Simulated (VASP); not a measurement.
Set up this calculation in VASP 6.6.1, as the native input.

| Item | Value |
| --- | --- |
| Task | single point |
| Functional | PBE |
| Potentials or basis | VASP PAW PBE potentials, release 64 (Li_sv, Mo_sv, As) |
| Cutoff | 520 eV |
| k mesh | 6 × 6 × 6 |
| Occupations | gaussian, width 0.1 eV |
| Spin | no spin polarisation |
| Dipole correction | no |
| Further INCAR settings | ALGO = Normal; EDIFF = 1e-06; NBANDS = 27 |

The structure of Li4MoAs2 lies in POSCAR:

```
Li4MoAs2
1.0
   -2.2672198436      2.2672198436      6.5665261597
    2.2672198436     -2.2672198436      6.5665261597
    2.2672198436      2.2672198436     -6.5665261597
Li Mo As
4 1 2
Direct
    0.5000000000      0.0000000000      0.5000000000
    0.0000000000      0.5000000000      0.5000000000
    0.2009452116      0.2009452116      0.0000000000
    0.7990547884      0.7990547884      0.0000000000
    0.0000000000      0.0000000000      0.0000000000
    0.4011208712      0.4011208712      0.0000000000
    0.5988791288      0.5988791288      0.0000000000
```

One way to write it, as run:

INCAR

```
SYSTEM = Li4MoAs2
ALGO = Normal
EDIFF = 1E-6
ENCUT = 520
GGA = PE
ISIF = 2
ISMEAR = 0
LASPH = .True.
LCHARG = .True.
LELF = .True.
LREAL = .False.
LVHAR = .True.
LWAVE = .False.
NBANDS = 27
NELM = 80
PREC = Accurate
SIGMA = 0.1
```

KPOINTS

```
k-points
0
Gamma
  6 6 6
  0 0 0
```

Potentials or basis: VASP PAW PBE potentials, release 64 (Li_sv, Mo_sv, As).

Launch:

```bash
$ cat potpaw_PBE.64/Li_sv/POTCAR potpaw_PBE.64/Mo_sv/POTCAR potpaw_PBE.64/As/POTCAR > POTCAR
$ mpirun -np 1 vasp_std > vasp.out
```

It gave:

```yaml
Largest_force: 0.021 eV/Å
Band_gap_on_the_k_mesh: zero (bands 18 and 19 overlap by 0.35 eV)
```

It took 2.2 min on 1 thread of Intel(R) Xeon(R) 6975P-C (Granite Rapids) (shared host), peak memory 0.44 GiB.
